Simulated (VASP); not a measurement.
# Ba3Ti3HO9 in VASP: single point with PBE

Aim: the single point of Ba3Ti3HO9 with PBE.

Everything below comes from runs of VASP 6.6.1. Logs are shortened: lines on timing, memory, paths and dates and some standing lists are left out, and cuts for length are marked.

### Step 1. The cell of the first run

The cell holds a slab with vacuum, 16 atoms: a = 5.655 Å, b = 6.955 Å, c = 17.066 Å, α = 90.00°, β = 90.00°, γ = 90.00°.

### Step 2. Single point, PBE, collinear spin

File INCAR:

```
SYSTEM = Ba3Ti3HO9
PREC = Accurate ; ENCUT = 520
EDIFF = 1E-6 ; ISMEAR = -1
SIGMA = 0.05 ; LREAL = Auto
LASPH = .TRUE. ; NELM = 150
ALGO = Normal ; ISIF = 2
LWAVE = .FALSE. ; LCHARG = .FALSE.
ISPIN = 2 ; MAGMOM = 0 0 0 0 0 0 0 0 0 0 0 0 0 0 0 1
LORBIT = 11 ; LMAXMIX = 4
GGA = PE ; NBANDS = 78
```

File KPOINTS:

```
Automatic mesh
0
G
  2 2 1
  0 0 0
```

File POSCAR:

```
Ba3Ti3HO9
1.0
    5.6547330000      0.0000000000      0.0000000000
    0.0000000000      6.9551800000      0.0000000000
    0.0000000000      0.0000000000     17.0664240000
Ba Ti O H
3 3 9 1
Direct
    0.0000000000      0.0000000000      0.0585945831
    0.0236615946      0.3021489020      0.2654334616
    0.4590137147      0.6527796549      0.1343808170
    0.4920833574      0.0859790832      0.1686117724
    0.0000000000      0.4845021984      0.0585945831
    0.9492402205      0.7945157422      0.2459742006
    0.6916860619     -0.0406603424      0.2301302253
    0.5000059242      0.0115597296      0.0602996855
    0.1925997213      0.0227168815      0.2109053426
    0.1911496087      0.2947443488      0.0933880466
    0.5643414110      0.3060740340      0.1982899288
    0.7764646005      0.4671769818     -0.0019277618
    0.2121585581      0.6474886344      0.3016449140
   -0.0502057303      0.6469279012      0.1551408778
    0.7111034243      0.6663235171      0.2876056519
    0.3555428700      0.7033606607      0.2898088082
```

Potentials or basis: VASP PAW PBE potentials, release 64 (Ba_sv, Ti_sv, O, H).

Started as:

```
$ cat potpaw_PBE.64/Ba_sv/POTCAR potpaw_PBE.64/Ti_sv/POTCAR potpaw_PBE.64/O/POTCAR potpaw_PBE.64/H/POTCAR > POTCAR
$ mpirun -np 1 vasp_std > vasp.out
```

OUTCAR:

```text
SYSTEM = Ba3Ti3HO9
   PREC = Accurate
   ENCUT = 520
   EDIFF = 1E-6
   ISMEAR = -1
   LREAL = Auto
   LASPH = .TRUE.
   NELM = 150
   ISIF = 2
   ISPIN = 2
   LORBIT = 11
   GGA = PE

 ion  position               nearest neighbor table
   1  0.000  0.000  0.059-  10 2.39   9 2.82   8 2.83   8 2.83  14 2.97   5 3.37   4 3.41   4 3.48
                             6 3.51   5 3.59   3 3.77   3 4.11   2 4.11
   2  0.024  0.302  0.265-   9 2.36  13 2.70  11 2.84  14 3.08  10 3.09   7 3.09  15 3.11  11 3.27
                             4 3.47   6 3.47   6 3.57   4 3.75   5 3.75   1 4.11   3 4.12   3 4.60
   3  0.459  0.653  0.134-  11 2.71  16 2.74  14 2.80   8 2.81  14 2.90  15 2.98   7 2.99  10 3.00
                             4 3.07   5 3.13  13 3.18  12 3.21   9 3.26   6 3.50   5 3.52   6 3.59
   4  0.492  0.086  0.169-  11 1.66   7 1.78   9 1.89   8 1.92   3 3.07   1 3.41   2 3.47   1 3.48
                             2 3.75
   5  0.000  0.485  0.059-  12 1.64  10 1.81  14 2.02   3 3.13   1 3.37   3 3.52   1 3.59   2 3.75

   6  0.949  0.795  0.246-  15 1.76  14 1.86   7 1.87  13 2.04   9 2.18   2 3.47   3 3.50   1 3.51
                             2 3.57   3 3.59
   7  0.692  0.959  0.230-   4 1.78   6 1.87   3 2.99   2 3.09
   8  0.500  0.012  0.060-   4 1.92   3 2.81   1 2.83   1 2.83
   9  0.193  0.023  0.211-   4 1.89   6 2.18   2 2.36   1 2.82   3 3.26
  10  0.191  0.295  0.093-   5 1.81   1 2.39   3 3.00   2 3.09
  11  0.564  0.306  0.198-   4 1.66   3 2.71   2 2.84   2 3.27
  12  0.776  0.467  0.998-   5 1.64   3 3.21
  13  0.212  0.647  0.302-  16 0.92   6 2.04   2 2.70   3 3.18
  14  0.950  0.647  0.155-   6 1.86   5 2.02   3 2.80   3 2.90   1 2.97   2 3.08
  15  0.711  0.666  0.288-   6 1.76   3 2.98   2 3.11
  16  0.356  0.703  0.290-  13 0.92   3 2.74

  LATTYP: Found a simple orthorhombic cell.
 ALAT       =     5.6547330000
 B/A-ratio  =     1.2299749608
 C/A-ratio  =     3.0180777766

  Lattice vectors:

 A1 = (   5.6547330000,   0.0000000000,   0.0000000000)
 A2 = (   0.0000000000,   6.9551800000,   0.0000000000)
 A3 = (   0.0000000000,   0.0000000000,  17.0664240000)

Analysis of symmetry for initial positions (statically):
=====================================================================
 Subroutine PRICEL returns:
 Original cell was already a primitive cell.

 Routine SETGRP: Setting up the symmetry group for a
 simple orthorhombic supercell.

 Subroutine GETGRP returns: Found  1 space group operations
 (whereof  1 operations were pure point group operations)
 out of a pool of  8 trial point group operations.

The static configuration has the point symmetry C_1 .

Analysis of symmetry for dynamics (positions and initial velocities):
=====================================================================
 Subroutine PRICEL returns:
 Original cell was already a primitive cell.

 Routine SETGRP: Setting up the symmetry group for a
 simple orthorhombic supercell.

[... 174 lines left out ...]
 val. band max:       -1.0245608864   @ k =   0.0000   0.5000   0.0000
 cond. band min:      -0.0969052896   @ k =   0.0000   0.0000   0.0000
 fundamental gap:      0.9276555968
 Fermi energy:        -0.5535161697

 spin component 1

 k-point     1 :       0.0000    0.0000    0.0000
  band No.  band energies     occupation
      1     -58.7534      1.00000
      2     -58.1457      1.00000
      3     -57.8398      1.00000
      4     -35.2403      1.00000
      5     -35.0891      1.00000
      6     -34.9869      1.00000
[... 289 lines left out ...]
     71       2.1266      0.00000
     72       2.2495      0.00000
 Fermi energy:        -0.5535161697

 spin component 2

 k-point     1 :       0.0000    0.0000    0.0000
  band No.  band energies     occupation
      1     -58.7503      1.00000
      2     -57.8380      1.00000
      3     -57.7479      1.00000
      4     -35.2375      1.00000
      5     -35.0867      1.00000
      6     -34.9827      1.00000
[... 289 lines left out ...]
     71       2.2191      0.00000
     72       2.2716      0.00000
 [bands above 72 left out]

------------------------ aborting loop because EDIFF is reached ----------------------------------------

  FORCE on cell =-STRESS in cart. coord.  units (eV):
  Direction    XX          YY          ZZ          XY          YZ          ZX
  --------------------------------------------------------------------------------------
  -------------------------------------------------------------------------------------
  Total        8.6424959     22.8564611      1.9300500     -2.1231327      0.8860332      2.8804931
  in kB       20.6294075     54.5577640      4.6069779     -5.0678612      2.1149377      6.8756602
  external PRESSURE =      26.5980498 kB  Pullay stress =       0.0000000 kB

 VOLUME and BASIS-vectors are now :
 -----------------------------------------------------------------------------
  energy-cutoff  :      520.00
  volume of cell :      671.22
      direct lattice vectors                 reciprocal lattice vectors
     5.654733000  0.000000000  0.000000000     0.176843009  0.000000000  0.000000000
     0.000000000  6.955180000  0.000000000     0.000000000  0.143777731  0.000000000
     0.000000000  0.000000000 17.066424000     0.000000000  0.000000000  0.058594583

 POSITION                                       TOTAL-FORCE (eV/Angst)
 -----------------------------------------------------------------------------------
      0.00000      0.00000      1.00000        -0.448512     -0.417637     -1.340179
      0.13380      2.10150      4.53000        -1.196764      1.837037      0.628046
      2.59560      4.54020      2.29340         1.051482     -1.382884      0.348447
      2.78260      0.59800      2.87760        -2.130393     -0.543291     -2.443531
      0.00000      3.36980      1.00000         1.597540      1.759945      2.393864
      5.36770      5.52600      4.19790        -1.340077     -2.617729      1.860507
[... 8 lines left out ...]
      4.02110      4.63440      4.90840         1.791891     -0.764076      0.272273
      2.01050      4.89200      4.94600         3.511067      1.115522      0.186170
 -----------------------------------------------------------------------------------
    total drift:                                0.000789     -0.003586      0.005580

  FREE ENERGIE OF THE ION-ELECTRON SYSTEM (eV)
  ---------------------------------------------------
  free  energy   TOTEN  =      -114.3571355614 eV

  energy  without entropy=     -114.3571021255  energy(sigma->0) =     -114.35711884

 total charge

# of ion       s       p       d       tot
------------------------------------------
    1        2.008   5.609   0.349   7.966
    2        1.999   5.620   0.306   7.925
    3        2.007   5.617   0.311   7.935
    4        2.282   6.335   2.176  10.793
    5        2.250   6.267   2.207  10.725
    6        2.237   6.276   1.953  10.466
[... 8 lines left out ...]
   15        1.587   3.369   0.000   4.956
   16        0.675   0.177   0.000   0.852
--------------------------------------------------
tot         27.655  67.002   7.301 101.958

 magnetization (x)

# of ion       s       p       d       tot
------------------------------------------
    1        0.004   0.006   0.022   0.033
    2        0.000   0.000   0.001   0.001
    3        0.005   0.008   0.031   0.045
    4        0.000   0.000   0.002   0.002
    5        0.051   0.015   0.388   0.454
    6       -0.000  -0.000   0.003   0.003
[... 8 lines left out ...]
   15        0.000  -0.000   0.000  -0.000
   16        0.000   0.000   0.000   0.000
--------------------------------------------------
tot          0.063  -0.013   0.448   0.498
```

OSZICAR:

```text
N       E                     dE             d eps       ncg     rms          rms(c)
DAV:   1     0.141596343496E+04    0.14160E+04   -0.55363E+04  1384   0.134E+03
DAV:   2     0.839811608312E+02   -0.13320E+04   -0.12925E+04  1656   0.371E+02
DAV:   3    -0.127992308588E+03   -0.21197E+03   -0.21021E+03  1686   0.155E+02
[... 25 lines left out ...]
DAV:  29    -0.114357103439E+03   -0.42845E-04   -0.24673E-06  1160   0.315E-03    0.790E-04
DAV:  30    -0.114357119368E+03   -0.15930E-04   -0.66382E-07  1064   0.181E-03    0.739E-04
DAV:  31    -0.114357128869E+03   -0.95007E-05   -0.50450E-07  1040   0.135E-03    0.584E-04
DAV:  32    -0.114357132826E+03   -0.39568E-05   -0.18930E-07  1040   0.901E-04    0.316E-04
DAV:  33    -0.114357134664E+03   -0.18382E-05   -0.10586E-07  1032   0.669E-04    0.153E-04
DAV:  34    -0.114357135561E+03   -0.89747E-06   -0.58189E-08  1008   0.531E-04
   1 F= -.11435714E+03 E0= -.11435712E+03  d E =-.334359E-04  mag=     0.9999
```

stdout:

```text
POSCAR found type information on POSCAR BaTiO H
 POSCAR found :  4 types and      16 ions
 scaLAPACK will be used
 LDA part: xc-table for (Slater+PW92), standard interpolation
 POSCAR, INCAR and KPOINTS ok, starting setup
 FFT: planning ... GRIDC
 FFT: planning ... GRID_SOFT
 FFT: planning ... GRID
 WAVECAR not read
 entering main loop
```

Wall time 23 min (1 thread of Intel Xeon Platinum 8488C (Sapphire Rapids), shared host); peak memory 1 GiB.

Results:

| Property | Result |
| --- | --- |
| Free energy | -114.3571 eV |
| Largest force | 3.919 eV/Å |
| Band gap on the k mesh | 0.93 eV (least direct gap 1.14 eV) |
| Net moment | 1.00 μB per cell |
| Site moments | Ba +0.03, +0.00, +0.04; Ti +0.00, +0.45 (each value once); O +0.00, -0.00, -0.01, -0.02 (each value once); H +0.00 μB |
| Valence electrons inside the program's atomic spheres | Ba 7.97, 7.92, 7.93; Ti 10.79, 10.72, 10.47; O 5.08, 4.95, 5.05, 5.02, 4.99, 5.15, 5.04, 4.96 (each value once); H 0.85 |

Forces on the atoms (eV/Å):
```
Ba  -0.449 -0.418 -1.340
Ba  -1.197  1.837  0.628
Ba   1.051 -1.383  0.348
Ti  -2.130 -0.543 -2.444
Ti   1.598  1.760  2.394
Ti  -1.340 -2.618  1.861
O    1.382  1.172 -0.732
O    0.766 -0.894  1.901
O   -0.399 -2.268 -0.212
O   -0.506  0.733 -0.008
O    1.050  3.704  0.733
O   -2.032 -0.528 -1.297
O   -3.620 -0.663 -0.136
O    0.523 -0.244 -2.155
O    1.792 -0.764  0.272
H    3.511  1.116  0.186
```

Caveat: the k points lie up to 0.56 Å⁻¹ apart; the atoms stand as in a frame of molecular dynamics; there is no dipole correction, which matters where the two faces differ; spin-orbit coupling is left out, which moves the levels of the heavy elements.
